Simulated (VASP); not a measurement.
TiB2, 3 atoms in the cell. It takes space group P6/mmm (No. 191, hexagonal). Conventional cell: a = 3.023 Å, b = 3.023 Å, c = 3.178 Å, α = 90.00°, β = 90.00°, γ = 120.00°. Ti (site symmetry 6/mmm) has 12 B at 2.36 Å and 8 Ti at 3.02 to 3.18 Å within 3.2 Å. Within 2.4 Å of B (site symmetry -6m2) lie 3 B at 1.75 Å and 6 Ti at 2.36 Å. 

```yaml
Program: VASP 6.6.1
Task: single point
Functional: PBEsol
Potentials_or_basis: VASP PAW PBE potentials, release 64 (Ti_sv, B)
Cutoff: 500 eV
k_mesh: 7 × 7 × 5
Occupations: methfessel-paxton, width 0.05 eV
Spin: no spin polarisation
Dipole_correction: no
Further_INCAR_settings: ALGO = Normal; EDIFF = 1e-06; NBANDS = 16
```

Potentials or basis: VASP PAW PBE potentials, release 64 (Ti_sv, B).

Run with:

```console
$ cat potpaw_PBE.64/Ti_sv/POTCAR potpaw_PBE.64/B/POTCAR > POTCAR
$ mpirun -np 1 vasp_std > vasp.out
```

Hardware: 1 thread of Intel Xeon 8481C, on a shared host.

Estimate the wall time of this run.

Wall time 5.2 s on 1 thread of Intel Xeon 8481C (shared host), peak memory 0.14 GiB. Counts: scf iterations 13, k points 24.
